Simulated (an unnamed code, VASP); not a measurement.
## Two plane-wave programs on C12N

File INCAR:

```
SYSTEM = C12N
  PREC = Accurate
  ENCUT = 520
  EDIFF = 1E-7
  ISMEAR = 0
  SIGMA = 0.05
  LREAL = Auto
  LASPH = .True.
  NELM = 80
  ALGO = Normal
  ISIF = 2
  LWAVE = .False.
  LCHARG = .False.
  LDIPOL = .True.
  IDIPOL = 3
  DIPOL = 0.5 0.5 0.290
  GGA = PE
  NBANDS = 72
```

File KPOINTS:

```
regular mesh
0
Gamma
  5 5 1
  0 0 0
```

POSCAR

```
C12N
1.0
    5.0509324483      0.0000000000      0.0000000000
    0.0000000000      5.0509324483      0.0000000000
    0.0000000000      0.0000000000     22.3754933530
C N
24 2
Direct
    0.0000000000      0.2500000000      0.1787670080
    0.0000000000      0.7500000000      0.1787670080
    0.5000000000      0.2500000000      0.1787670080
    0.5000000000      0.7500000000      0.1787670080
    0.0000000000      0.0000000000      0.2186716990
    0.0000000000      0.5000000000      0.2186716990
    0.5000000000      0.0000000000      0.2186716990
    0.5000000000      0.5000000000      0.2186716990
    0.2500000000      0.0000000000      0.2585763899
    0.2500000000      0.5000000000      0.2585763899
    0.7500000000      0.0000000000      0.2585763899
    0.7500000000      0.5000000000      0.2585763899
    0.2500000000      0.2500000000      0.2976014419
    0.2500000000      0.7500000000      0.2976014419
    0.7500000000      0.2500000000      0.2976014419
    0.7500000000      0.7500000000      0.2976014419
    0.0000000000      0.2500000000      0.3394883053
    0.0000000000      0.7500000000      0.3394883053
    0.5000000000      0.2500000000      0.3394883053
    0.5000000000      0.7500000000      0.3394883053
    0.0000000000      0.0000000000      0.3743154719
    0.0000000000      0.5000000000      0.3743154719
    0.5000000000      0.0000000000      0.3743154719
    0.5000000000      0.5000000000      0.3743154719
    0.6243796306      0.3750000000      0.4386715948
    0.8756203694      0.3750000000      0.4386715948
```

Input for the unnamed code:

```yaml
crystal:
  lattice:
    - [5.0509324483, 0.0, 0.0]
    - [0.0, 5.0509324483, 0.0]
    - [0.0, 0.0, 22.375493353]
  atoms:
    - { symbol: C, position: [0.0, 0.25, 0.178767008] }
    - { symbol: C, position: [0.0, 0.75, 0.178767008] }
    - { symbol: C, position: [0.5, 0.25, 0.178767008] }
    - { symbol: C, position: [0.5, 0.75, 0.178767008] }
    - { symbol: C, position: [0.0, 0.0, 0.218671699] }
    - { symbol: C, position: [0.0, 0.5, 0.218671699] }
    - { symbol: C, position: [0.5, 0.0, 0.218671699] }
    - { symbol: C, position: [0.5, 0.5, 0.218671699] }
    - { symbol: C, position: [0.25, 0.0, 0.2585763899] }
    - { symbol: C, position: [0.25, 0.5, 0.2585763899] }
    - { symbol: C, position: [0.75, 0.0, 0.2585763899] }
    - { symbol: C, position: [0.75, 0.5, 0.2585763899] }
    - { symbol: C, position: [0.25, 0.25, 0.2976014419] }
    - { symbol: C, position: [0.25, 0.75, 0.2976014419] }
    - { symbol: C, position: [0.75, 0.25, 0.2976014419] }
    - { symbol: C, position: [0.75, 0.75, 0.2976014419] }
    - { symbol: C, position: [0.0, 0.25, 0.3394883053] }
    - { symbol: C, position: [0.0, 0.75, 0.3394883053] }
    - { symbol: C, position: [0.5, 0.25, 0.3394883053] }
    - { symbol: C, position: [0.5, 0.75, 0.3394883053] }
    - { symbol: C, position: [0.0, 0.0, 0.3743154719] }
    - { symbol: C, position: [0.0, 0.5, 0.3743154719] }
    - { symbol: C, position: [0.5, 0.0, 0.3743154719] }
    - { symbol: C, position: [0.5, 0.5, 0.3743154719] }
    - { symbol: "N", position: [0.6243796306, 0.375, 0.4386715948] }
    - { symbol: "N", position: [0.8756203694, 0.375, 0.4386715948] }
basis:
  ecutwfc: 420
kpoints:
  mp_grid: { grid: [5, 5, 1] }
hamiltonian:
  xc: pbe
  pseudopotentials: { kind: paw, paw: { folder: soft_1 } }
scf:
  occupations: { method: gaussian, width: 0.05 }
output:
  forces: true
  eigenvalues: true
efield:
  axis: 3
  dipole_correction: true
  ramp_width: 0.04
```

Alike in both runs: task single point; functional PBE; k mesh 5 × 5 × 1; occupations gaussian, width 0.05 eV; no spin polarisation.

|  | VASP | unnamed code |
| --- | --- | --- |
| version | VASP 6.6.1 | unnamed code |
| potentials or method | VASP PAW PBE potentials, release 64 (C, N) | scalar-relativistic, plane waves, PAW |
| plane-wave cutoff (eV) | 520 | 420 |
| valence electrons in the cell | 106 | 106 |

VASP gave:

* gap on the k mesh at the Fermi level (eV): none
* rms of the force components (eV/Å): 1.149

Problem. What did the unnamed code give for the same quantities?

Solution. gap on the k mesh at the Fermi level (eV): none; rms of the force components (eV/Å): 1.161.

Atom by atom the forces differ by 0.027 eV/Å (rms over components). A gap of «none» marks a metal or a gap that the smearing closes.

Cost of the runs:

- unnamed code: 45 s of wall time on 2 threads of an Arm Neoverse N1, started by `dft run input.yaml --threads 2 --pin off --max-ram 6144MiB --backend cpu --events-out ev --progress --plain --runs-dir out`.

Each time is that of a single run on a shared host, so it is rough. A run may also have computed things that aren't shown. The unnamed code was a development build.
